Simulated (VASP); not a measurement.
Here is a VASP 6.6.1 calculation.

Contents of POSCAR:

```
SrInSiH
1.0
    2.1173838993      3.6728705522      0.0013067921
   -2.1212666036      3.6751736682      0.0043587121
    0.0029742193     -0.0032731907      4.1508230314
Sr In H Si
1 1 1 1
Direct
    1.0012767011      0.0066297203      0.9684524677
    0.6680667899      0.6730977199      0.4687561965
    0.6667748698      0.6735445998      0.9683493664
    0.3348326393      0.3397589600      0.4679889695
```

File INCAR.step1:

```
  ALGO = Normal
  EDIFF = 1E-5
  ENCUT = 550
  GGA = PE
  GGA_COMPAT = F
  ISMEAR = -1
  LASPH = T
  LCHARG = F
  LREAL = F
  LWAVE = T
  NBANDS = 22
  NELM = 120
  PREC = Accurate
  SIGMA = 0.1
```

Contents of INCAR.step2:

```
  ALGO = Normal
  EDIFF = 1E-6
  ENCUT = 550
  GGA_COMPAT = F
  ISIF = 2
  ISMEAR = -1
  ISTART = 1
  LASPH = T
  LCHARG = F
  LMIXTAU = T
  LREAL = F
  LWAVE = F
  METAGGA = R2SCAN
  NBANDS = 22
  NELM = 120
  PREC = Accurate
  SIGMA = 0.1
```

The input KPOINTS:

```
Automatic mesh
0
Gamma
  5 5 4
  0.5 0 0.5
```

Potentials or basis: VASP PAW PBE potentials, release 64 (Sr_sv, In_d, H, Si).

The run is started by

```bash
$ cat potpaw_PBE.64/Sr_sv/POTCAR potpaw_PBE.64/In_d/POTCAR potpaw_PBE.64/H/POTCAR potpaw_PBE.64/Si/POTCAR > POTCAR
$ cp INCAR.step1 INCAR
$ mpirun -np 1 vasp_std > vasp.out
$ cp INCAR.step2 INCAR
$ mpirun -np 1 vasp_std > vasp.out
```

(1) Predict the pressure.

(2) Predict the band gap on the k mesh.

(3) What does it give for the largest force?

Answers

(1) 20.2 GPa.

(2) 1.59 eV (least direct gap 1.78 eV).

(3) 0.005 eV/Å.

Caveat: the cell stands under pressure; the PAW data sets were made with another functional, which shifts forces and pressure a little; spin-orbit coupling is left out, which moves the levels of the heavy elements; a shifted mesh leaves out Γ, where band edges can lie.

Run time: the r2SCAN single point behind this (4 atoms in its input) took 5 min of wall time on one MPI rank of Intel Xeon 8259CL. The host was shared, so the time is rough.
